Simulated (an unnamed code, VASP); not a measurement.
## One calculation of AlIn3Sb2N2, two programs

```
Al In Sb N
1.0
     4.76671    0.00000    0.00000
     0.00000    4.76671    0.00000
     0.00000    0.00000    8.83524
Al In Sb N
1 3 2 2
Cartesian
  0.0000 0.0000 4.4176
  2.3834 2.3834 6.4023
  2.3834 2.3834 2.4330
  2.3834 2.3834 0.0000
  0.0000 0.0000 0.0000
  2.3834 2.3834 4.4176
  0.0000 2.3834 0.0000
  2.3834 0.0000 0.0000
```

Alike in both runs: task relaxation of cell and atoms; functional PBE; k mesh 3 × 3 × 2; occupations gaussian, width 0.15 eV; no spin polarisation.

|  | VASP | unnamed code |
| --- | --- | --- |
| version | VASP 6.6.1 | unnamed code |
| potentials or method | VASP PAW PBE potentials, release 64 (Al, In_d, Sb, N) | scalar-relativistic, plane waves, PAW |
| plane-wave cutoff (eV) | 600 | 420 |
| valence electrons in the cell | 62 | 82 |

The unnamed code gave:

* gap on the k mesh at the Fermi level, each at its own relaxed structure (eV): none
* relaxed volume (Å³/atom): 29.87
* relaxed length of the cell vector where the two differ most in proportion (Å): 12.058

Estimate VASP's values.

gap on the k mesh at the Fermi level, each at its own relaxed structure (eV): none; relaxed volume (Å³/atom): 29.34; relaxed length of the cell vector where the two differ most in proportion (Å): 11.833.

A gap of «none» marks a metal or a gap that the smearing closes. VASP's potentials hold 62 valence electrons a cell and the unnamed code's 82, so a difference there can come from the potentials and not from the codes.

The k mesh is coarse, so the values compare programs but aren't converged. Neither program's run includes spin-orbit coupling. Noted on VASP's run: the volume moved by over 15 %.

Run times:

|  | VASP | unnamed code |
| --- | --- | --- |
| wall time | not given | 48 s |
| run on | 1 core | 1 thread |
| processor | Intel Xeon 8259CL | Intel Xeon 6975P-C (Granite Rapids) |
| launch command | `mpirun -np 1 vasp_std > vasp.out` | `dft run input.yaml --threads 1 --pin off --max-ram 2560MiB --backend cpu --events-out ev --progress --plain --runs-dir out` |

Each run was timed once on a shared host, so it is rough. The unnamed code's time covers its whole relaxation, of 13 steps. The unnamed code was a development build.
